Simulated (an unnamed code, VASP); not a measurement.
**Two plane-wave programs on BeTe**

The input POSCAR:

```
BeTe
1.0
   -0.0428536366      2.8286228760      2.8286228760
    2.8286228760     -0.0428536366      2.8286228760
    2.7857692395      2.7857692395      0.0000000000
Be Te
1 1
Direct
   -0.0016618570     -0.0016618570      0.0016618570
    0.2516618570      0.2516618570      0.2483381430
```

The input INCAR.step1:

```
SYSTEM = BeTe
PREC = Accurate
ENCUT = 520
ISMEAR = 0
SIGMA = 0.01
LREAL = .False.
LASPH = .True.
NELM = 80
NBANDS = 11
GGA = PE
ALGO = Normal
EDIFF = 1E-4
LWAVE = .True.
LCHARG = .False.
```

Contents of INCAR.step2:

```
SYSTEM = BeTe
PREC = Accurate
ENCUT = 520
EDIFF = 1E-6
ISMEAR = 0
SIGMA = 0.01
LREAL = .False.
LASPH = .True.
NELM = 80
ALGO = Normal
ISIF = 2
LWAVE = .False.
LCHARG = .False.
METAGGA = R2SCAN
LMIXTAU = .True.
NBANDS = 11
ISTART = 1
```

KPOINTS

```
regular mesh
0
Gamma
  8 8 8
  0 0 0
```

Input for the unnamed code:

```yaml
crystal:
  lattice:
    - [-0.0428536366, 2.828622876, 2.828622876]
    - [2.828622876, -0.0428536366, 2.828622876]
    - [2.7857692395, 2.7857692395, 0.0]
  atoms:
    - { symbol: Be, position: [-0.001661857, -0.001661857, 0.001661857] }
    - { symbol: Te, position: [0.251661857, 0.251661857, 0.248338143] }
kpoints:
  mp_grid: { grid: [8, 8, 8] }
  band_path:
    path:
      - [0.0, 0.0, 0.0]
      - [-0.5, -0.5, 0.0]
      - [-0.375, -0.375, 0.25]
      - [-0.375, 0.0, 0.375]
      - [0.0, 0.0, 0.5]
      - [-0.5, -0.25, 0.25]
    npoints: 1
hamiltonian:
  xc: r2scan
scf:
  occupations: { method: fixed }
  n_extra_bands: 4
output:
  forces: true
  stress: true
  eigenvalues: true
```

Change from the starting cell: shear_xy strain -3.0%.

Alike in both runs: task single point; functional r2SCAN; k mesh 8 × 8 × 8; no spin polarisation.

```csv
,VASP,unnamed code
version,VASP 6.6.1,unnamed code
potentials or method,"VASP PAW PBE potentials, release 64 (Be, Te)","plane waves, PAW"
plane-wave cutoff (eV),520,500
occupations,"gaussian, width 0.01 eV",fixed
valence electrons in the cell,8,18
```

```tsv
	VASP	unnamed code	unnamed code less VASP
gap on the k mesh at the Fermi level (eV)	2.18	2.19	+0.007
pressure (GPa)	0.2	0.0	-0.17
traceless stress, the component that is largest in VASP (GPa)	1.60	1.59	-0.007
```

VASP's potentials were made for PBE, not for r2SCAN. VASP's potentials hold 8 valence electrons a cell and the unnamed code's 18, so a difference there can come from the potentials and not from the codes.

Neither program's run includes spin-orbit coupling.

How long it took:

- unnamed code: 4.4 s of wall time on 4 threads of an Arm Neoverse V1, started by `dft run input.yaml --threads 4 --pin off --max-ram 4608MiB --backend cpu --events-out ev --progress --plain --runs-dir out`.

Each run was timed once on a host shared with other jobs, which can slow it. A time includes anything else that the run computed. The unnamed code was a development build.
